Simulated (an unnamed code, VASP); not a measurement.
## One calculation of Sb, two programs

POSCAR

```
Sb
1.0
    3.1600000000      0.0000000000      0.0000000000
    0.0000000000      3.1600000000      0.0000000000
    0.0000000000      0.0000000000      3.1600000000
Sb
1
Direct
    0.0000000000      0.0000000000      0.0000000000
```

File INCAR.step1:

```
ALGO = All ; EDIFF = 1E-5
ENCUT = 500 ; GGA = PE
GGA_COMPAT = False ; ISEARCH = 1
ISIF = 2 ; ISMEAR = -1
KPAR = 4 ; LASPH = True
LREAL = False ; LWAVE = True
NBANDS = 8 ; NELM = 300
PREC = Accurate ; SIGMA = 0.05
```

Contents of INCAR.step2:

```
AEXX = 0.15 ; ALGO = All
EDIFF = 1E-6 ; ENCUT = 500
GGA_COMPAT = False ; ISEARCH = 1
ISIF = 2 ; ISMEAR = -1
ISTART = 1 ; KPAR = 4
LASPH = True ; LCHARG = True
LHFCALC = True ; LMIXTAU = True
LREAL = False ; LVHAR = True
LWAVE = False ; METAGGA = R2SCAN
NBANDS = 8 ; NELM = 300
PREC = Accurate ; PRECFOCK = Normal
SIGMA = 0.05
```

KPOINTS

```
k-points
0
Gamma
  5 5 5
```

File input.yaml:

```yaml
crystal:
  lattice:
    - [3.16, 0.0, 0.0]
    - [0.0, 3.16, 0.0]
    - [0.0, 0.0, 3.16]
  atoms:
    - { symbol: Sb, position: [0.0, 0.0, 0.0] }
hamiltonian:
  xc: { exchange: r2scan, correlation: r2scan, exx: { coeff: 0.15 } }
  pseudopotentials: { kind: paw }
kpoints:
  mp_grid: { grid: [5, 5, 5] }
scf:
  occupations: { method: fermi_dirac, width: 0.05 }
output:
  forces: true
  stress: true
  eigenvalues: true
  write_density: true
  write_potential: true
  elf: true
  volumetric_format: npy
```

Alike in both runs: task single point; functional r2SCAN-based global hybrid with a share of 0.15 of exact exchange; k mesh 5 × 5 × 5; occupations fermi-dirac, width 0.05 eV; no spin polarisation.

|  | VASP | unnamed code |
| --- | --- | --- |
| version | VASP 6.6.1 | unnamed code |
| potentials or method | VASP PAW PBE potentials, release 64 (Sb) | unnamed-code PAW |
| plane-wave cutoff (eV) | 500 | 500 |
| valence electrons in the cell | 5 | 15 |

VASP gave:

- gap on the k mesh at the Fermi level (eV): none
- pressure (GPa): -4.7

Problem. Estimate the unnamed code's values.

Solution. gap on the k mesh at the Fermi level (eV): none; pressure (GPa): -4.3.

VASP's potentials were made for PBE, not for r2SCAN-based global hybrid. A gap of «none» marks a metal or a gap that the smearing closes. VASP's potentials hold 5 valence electrons a cell and the unnamed code's 15, so a difference there can come from the potentials and not from the codes.

The k mesh is coarse, so the values compare programs but aren't converged. Spin-orbit coupling is off throughout.

Time and hardware:

- unnamed code: 14 s of wall time on 2 threads of an Intel Xeon Platinum 8259CL (Skylake/Cascade Lake), started by `dft run input.yaml --threads 2 --pin off --max-ram 5632MiB --backend cpu --events-out ev --progress --plain --runs-dir out`.

Each time is that of a single run on a shared host, so it is rough. A run may also have computed things that aren't shown. The unnamed code was a development build. These times show the scale of the cost.
